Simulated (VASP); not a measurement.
# Ru (Pm-3n) in VASP: relaxation of cell and atoms with PBEsol

Aim: the relaxation of cell and atoms of Ru with PBEsol.

Everything below comes from runs of VASP 6.6.1. Logs are shortened: lines on timing, memory, paths and dates and some standing lists are left out, and cuts for length are marked.

**1. The cell of the first run**

The structure is cubic, space group Pm-3n (No. 223). The conventional cell has a = 4.769 Å, b = 4.769 Å, c = 4.769 Å, α = 90.00°, β = 90.00°, γ = 90.00°. Within 3.5 Å of Ru (site symmetry m-3) lie 12 Ru at 2.67 Å. Within 3.1 Å of Ru (site symmetry -4m2) lie 14 Ru at 2.38 to 2.92 Å.

**2. Relaxation of cell and atoms, PBEsol**

Input file INCAR:

```
SYSTEM = Ru
PREC = Accurate ; ENCUT = 600
EDIFF = 1E-6 ; ISMEAR = -1
SIGMA = 0.1 ; LREAL = .False.
LASPH = .True. ; NELM = 60
ALGO = Normal ; ISIF = 3
LWAVE = .False. ; LCHARG = .False.
GGA = PS ; IBRION = 2
NSW = 80 ; EDIFFG = -0.01
```

Input file KPOINTS:

```
regular mesh
0
Gamma
  6 6 6
  0 0 0
```

Input file POSCAR:

```
Ru
1.0
    4.7686371176      0.0000000000      0.0000000000
    0.0000000000      4.7686371176      0.0000000000
    0.0000000000      0.0000000000      4.7686371176
Ru
8
Direct
    0.0000000000      0.0000000000      0.0000000000
    0.5000000000      0.5000000000      0.5000000000
    0.2500000000      0.0000000000      0.5000000000
    0.7500000000      0.0000000000      0.5000000000
    0.5000000000      0.2500000000      0.0000000000
    0.5000000000      0.7500000000      0.0000000000
    0.0000000000      0.5000000000      0.2500000000
    0.0000000000      0.5000000000      0.7500000000
```

Potentials or basis: VASP PAW PBE potentials, release 64 (Ru_pv).

The run is started by

```bash
$ cat potpaw_PBE.64/Ru_pv/POTCAR > POTCAR
$ mpirun -np 1 vasp_std > vasp.out
```

OUTCAR:

```text
SYSTEM = Ru
   PREC = Accurate
   ENCUT = 600
   EDIFF = 1E-6
   ISMEAR = -1
   LREAL = .False.
   LASPH = .True.
   NELM = 60
   ISIF = 3
   GGA = PS
   IBRION = 2
   NSW = 80
   EDIFFG = -0.01

 ion  position               nearest neighbor table
   1  0.000  0.000  0.000-   3 2.67   4 2.67   5 2.67   6 2.67   7 2.67   8 2.67   3 2.67   4 2.67
                             7 2.67   8 2.67   5 2.67   6 2.67
   2  0.500  0.500  0.500-   3 2.67   4 2.67   5 2.67   6 2.67   7 2.67   8 2.67   5 2.67   6 2.67
                             3 2.67   4 2.67   7 2.67   8 2.67
   3  0.250  0.000  0.500-   4 2.38   4 2.38   1 2.67   1 2.67   2 2.67   2 2.67   8 2.92   5 2.92
                             5 2.92   6 2.92   6 2.92   7 2.92   8 2.92   7 2.92
   4  0.750  0.000  0.500-   3 2.38   3 2.38   1 2.67   1 2.67   2 2.67   2 2.67   8 2.92   5 2.92
                             5 2.92   6 2.92   6 2.92   7 2.92   8 2.92   7 2.92
   5  0.500  0.250  0.000-   6 2.38   6 2.38   1 2.67   2 2.67   2 2.67   1 2.67   8 2.92   4 2.92
                             3 2.92   4 2.92   3 2.92   7 2.92   7 2.92   8 2.92
   6  0.500  0.750  0.000-   5 2.38   5 2.38   1 2.67   2 2.67   2 2.67   1 2.67   8 2.92   4 2.92
                             3 2.92   4 2.92   3 2.92   7 2.92   7 2.92   8 2.92
   7  0.000  0.500  0.250-   8 2.38   8 2.38   1 2.67   2 2.67   1 2.67   2 2.67   3 2.92   4 2.92
                             5 2.92   3 2.92   4 2.92   6 2.92   5 2.92   6 2.92
   8  0.000  0.500  0.750-   7 2.38   7 2.38   1 2.67   2 2.67   1 2.67   2 2.67   3 2.92   4 2.92
                             5 2.92   3 2.92   4 2.92   6 2.92   5 2.92   6 2.92

  LATTYP: Found a simple cubic cell.
 ALAT       =     4.7686371176

  Lattice vectors:

 A1 = (   4.7686371176,   0.0000000000,   0.0000000000)
 A2 = (   0.0000000000,   4.7686371176,   0.0000000000)
 A3 = (   0.0000000000,   0.0000000000,   4.7686371176)

Analysis of symmetry for initial positions (statically):
=====================================================================
 Subroutine PRICEL returns:
 Original cell was already a primitive cell.

 Routine SETGRP: Setting up the symmetry group for a
 simple cubic supercell.

 Subroutine GETGRP returns: Found 48 space group operations
 (whereof 24 operations were pure point group operations)
 out of a pool of 48 trial point group operations.

The static configuration has the point symmetry T_h .
 The point group associated with its full space group is O_h .

Analysis of symmetry for dynamics (positions and initial velocities):
=====================================================================
 Subroutine PRICEL returns:
 Original cell was already a primitive cell.

 Routine SETGRP: Setting up the symmetry group for a
 simple cubic supercell.

 Subroutine GETGRP returns: Found 48 space group operations
 (whereof 24 operations were pure point group operations)
 out of a pool of 48 trial point group operations.

The dynamic configuration has the point symmetry T_h .
 The point group associated with its full space group is O_h .

 Subroutine INISYM returns: Found 48 space group operations
 (whereof 24 operations are pure point group operations),
 and found     1 'primitive' translations

----------------------------------------------------------------------------------------

                                     Primitive cell

  volume of cell :     108.4383

  direct lattice vectors                    reciprocal lattice vectors
     4.768637118  0.000000000  0.000000000     0.209703522  0.000000000  0.000000000
     0.000000000  4.768637118  0.000000000     0.000000000  0.209703522  0.000000000
     0.000000000  0.000000000  4.768637118     0.000000000  0.000000000  0.209703522

  length of vectors
     4.768637118  4.768637118  4.768637118     0.209703522  0.209703522  0.209703522

  position of ions in fractional coordinates (direct lattice)
     0.000000000  0.000000000  0.000000000
     0.500000000  0.500000000  0.500000000
     0.250000000  0.000000000  0.500000000
     0.750000000  0.000000000  0.500000000
     0.500000000  0.250000000  0.000000000
     0.500000000  0.750000000  0.000000000
     0.000000000  0.500000000  0.250000000
     0.000000000  0.500000000  0.750000000

  ion indices of the primitive-cell ions
   primitive index   ion index
                 1           1
                 2           2
                 3           3
                 4           4
                 5           5
                 6           6
                 7           7
                 8           8

----------------------------------------------------------------------------------------

 KPOINTS: regular mesh

Automatic generation of k-mesh.
 Grid dimensions read from file:
 generate k-points for:    6    6    6

 Generating k-lattice:

  Cartesian coordinates                     Fractional coordinates (reciprocal lattice)
     0.034950587  0.000000000  0.000000000     0.166666667  0.000000000  0.000000000
     0.000000000  0.034950587  0.000000000     0.000000000  0.166666667  0.000000000
     0.000000000  0.000000000  0.034950587     0.000000000  0.000000000  0.166666667

  Length of vectors
     0.034950587  0.034950587  0.034950587

  Shift w.r.t. Gamma in fractional coordinates (k-lattice)
     0.000000000  0.000000000  0.000000000

 Subroutine IBZKPT returns following result:
 ===========================================

 Found     20 irreducible k-points:

 Following reciprocal coordinates:
            Coordinates               Weight
  0.000000  0.000000  0.000000      1.000000
  0.166667  0.000000  0.000000      6.000000
  0.333333  0.000000  0.000000      6.000000
  0.500000  0.000000  0.000000      3.000000
  0.166667  0.166667  0.000000     12.000000
  0.333333  0.166667  0.000000     24.000000
[... 12 lines left out ...]
  0.500000  0.500000  0.333333      6.000000
  0.500000  0.500000  0.500000      1.000000
   k-points           NKPTS =     20   k-points in BZ     NKDIM =     20   number of bands    NBANDS=     67
   number of dos      NEDOS =    301   number of ions     NIONS =      8
   total plane-waves  NPLWV =  64000
   dimension x,y,z NGX =    40 NGY =   40 NGZ =   40
   dimension x,y,z NGXF=    80 NGYF=   80 NGZF=   80
   ions per type =               8
   NGX,Y,Z   is equivalent  to a cutoff of  13.94, 13.94, 13.94 a.u.
   NGXF,Y,Z  is equivalent  to a cutoff of  27.89, 27.89, 27.89 a.u.
 SYSTEM =  Ru
   PREC   = accura    normal or accurate (medium, high low for compatibility)
   ISTART =      0    job   : 0-new  1-cont  2-samecut
   ICHARG =      2    charge: 1-file 2-atom 10-const
   ISPIN  =      1    spin polarized calculation?
   LNONCOLLINEAR =      F non collinear calculations
   LSORBIT =      F    spin-orbit coupling
   LASPH  =      T    aspherical Exc in radial PAW
   ENCUT  =  600.0 eV  44.10 Ry    6.64 a.u.   9.52  9.52  9.52*2*pi/ulx,y,z
   NELM   =     60;   NELMIN=  2; NELMDL= -5     # of ELM steps
   EDIFF  = 0.1E-05   stopping-criterion for ELM
   LREAL  =      F    real-space projection
   EDIFFG = -.1E-01   stopping-criterion for IOM
   NSW    =     80    number of steps for IOM
   IBRION =      2    ionic relax: 0-MD 1-quasi-New 2-CG
   NFREE  =      1    steps in history (QN), initial steepest desc. (CG)
   ISIF   =      3    stress and relaxation
   ISYM   =      2    0-nonsym 1-usesym 2-fastsym
   POTIM  = 0.5000    time-step for ionic-motion
   TEBEG  =    0.0;   TEEND  =   0.0 temperature during run
   PSTRESS=    0.0 pullay stress
   NELECT =     112.0000    total number of electrons
   NUPDOWN=      -1.0000    fix difference up-down
   EMIN   =  10.00;   EMAX   =-10.00  energy-range for DOS
   EFERMI =   0.00;   METHOD = LEGACY
   ISMEAR =    -1;   SIGMA  =   0.10  broadening in eV -4-tet -1-fermi 0-gaus
   EFERMI_NEDOS =   21; number of points for ismear=-14 and -15
   IALGO  =     38    algorithm
   IMIX   =      4    mixing-type and parameters
     AMIX     =   0.40;   BMIX     =  1.00
     AMIX_MAG =   1.60;   BMIX_MAG =  1.00
  volume/ion in A,a.u.               =      13.55        91.47
  Fermi-wavevector in a.u.,A,eV,Ry     =   1.654829  3.127174 37.259015  2.738460
  Thomas-Fermi vector in A             =   2.743030
   LORBIT       =      0    0 simple, 1 ext, 2 COOP (PROOUT), +10 PAW based schemes
   GGA     = PS    functional components
   LHFCALC =     F    Hartree Fock is set to
   AEXX    =    0.0000 exact exchange contribution
   IVDW    =     0    specifies the selected vdW correction
   LEPSILON=     F    determine dielectric tensor
   LRPA    =     F    only Hartree local field effects (RPA)
 conjugate gradient relaxation of ions
 non-spin polarized calculation
  energy-cutoff  :      600.00
  volume of cell :      108.44
 maximum number of plane-waves:      3695
 NGX is ok and might be reduce to    40

--------------------------------------- Ionic step        1  -------------------------------------------

 number of electron     112.0000029 magnetization

 Free energy of the ion-electron system (eV)
  ---------------------------------------------------
  ext. energy  EPLUGINS =         0.00000000
  ---------------------------------------------------
  free energy    TOTEN  =       -78.09446259 eV

  energy without entropy =      -77.75474025  energy(sigma->0) =      -77.92460142

------------------------ aborting loop because EDIFF is reached ----------------------------------------

  FORCE on cell =-STRESS in cart. coord.  units (eV):
  Direction    XX          YY          ZZ          XY          YZ          ZX
  --------------------------------------------------------------------------------------
  -------------------------------------------------------------------------------------
  Total        3.1782840      3.1782840      3.1782840      0.0000000     -0.0000000      0.0000000
  in kB       46.9591749     46.9591749     46.9591749      0.0000000     -0.0000000      0.0000000
  external PRESSURE =      46.9591749 kB  Pullay stress =       0.0000000 kB
[... 69 lines left out ...]
  energy  without entropy=      -77.5463401514  energy(sigma->0) =      -77.73515972

--------------------------------------- Ionic step        3  -------------------------------------------

 number of electron     112.0000031 magnetization

 Free energy of the ion-electron system (eV)
  ---------------------------------------------------
  ext. energy  EPLUGINS =         0.00000000
  ---------------------------------------------------
  free energy    TOTEN  =       -78.11666529 eV

  energy without entropy =      -77.76755033  energy(sigma->0) =      -77.94210781

 E-fermi :  12.6362     XC(G=0): -14.1796

 val. band max:       12.6228095083   @ k =   0.5000   0.5000   0.0000
 cond. band min:      12.6456921972   @ k =   0.3333   0.3333   0.0000
 fundamental gap:      0.0228826889
 Fermi energy:        12.6361751107

 k-point     1 :       0.0000    0.0000    0.0000
  band No.  band energies     occupation
      1     -31.4455      2.00000
      2     -31.4455      2.00000
      3     -31.3250      2.00000
      4     -30.7845      2.00000
      5     -30.7845      2.00000
      6     -30.7845      2.00000
[... 1424 lines left out ...]
  FREE ENERGIE OF THE ION-ELECTRON SYSTEM (eV)
  ---------------------------------------------------
  free  energy   TOTEN  =       -78.1166652879 eV

  energy  without entropy=      -77.7675503331  energy(sigma->0) =      -77.94210781

 reached required accuracy - stopping structural energy minimisation
```

Run time: 11 min. Hardware: 1 thread of Intel Xeon (Emerald Rapids), shared host; peak memory 0.32 GiB.

Results:

* Free energy: -78.1167 eV
* Relaxed volume: 13.75 Å³/atom
* Relaxed cell: a = 4.792 Å, b = 4.792 Å, c = 4.792 Å, α = 90.00°, β = 90.00°, γ = 90.00°
* Space group after relaxing (to 0.1 Å): Pm-3n (No. 223)
* Energy gained by relaxing: 2.8 meV/atom
* Ionic steps: 3
* Pressure after relaxing: -0.1 GPa
* Band gap on the k mesh: zero (bands 56 and 57 overlap by 0.93 eV)

The path:
```csv
step,energy change (eV),largest force (eV/Å),pressure (GPa),volume (Å³)
1,0.0000,0.0000,4.70,108.44
2,0.1705,0.0000,-12.31,114.79
3,-0.0222,0.0000,-0.08,110.01
```

Final structure:
```
Ru
1.0
     4.79161    0.00000    0.00000
     0.00000    4.79161    0.00000
     0.00000    0.00000    4.79161
Ru
8
Direct
  0.00000 0.00000 0.00000
  0.50000 0.50000 0.50000
  0.25000 0.00000 0.50000
  0.75000 0.00000 0.50000
  0.50000 0.25000 0.00000
  0.50000 0.75000 0.00000
  0.00000 0.50000 0.25000
  0.00000 0.50000 0.75000
```

Levels at points of the mesh, in eV from the Fermi level:
| k point | band 52 | band 53 | band 54 | band 55 | band 56 | band 57 | band 58 | band 59 | band 60 | band 61 |
| --- | --- | --- | --- | --- | --- | --- | --- | --- | --- | --- |
| (0.00, 0.00, 0.00) | -0.79 | -0.67 | -0.67 | -0.67 | -0.30 | -0.30 | 0.32 | 0.32 | 1.01 | 1.01 |
| (0.50, 0.00, 0.00) | -1.40 | -1.07 | -1.07 | -0.28 | -0.28 | 0.39 | 0.39 | 0.53 | 0.53 | 0.63 |
| (0.50, 0.50, 0.00) | -0.70 | -0.38 | -0.22 | -0.21 | -0.01 | -0.01 | 0.04 | 0.58 | 0.58 | 0.85 |
| (0.50, 0.50, 0.50) | -1.02 | -1.02 | -1.02 | 0.63 | 0.63 | 0.63 | 0.63 | 0.63 | 0.63 | 0.88 |

Caveat: the PAW data sets were made with another functional, which shifts forces and pressure a little.

The gap in the log of VASP goes by the Fermi energy; the results here count the filled bands.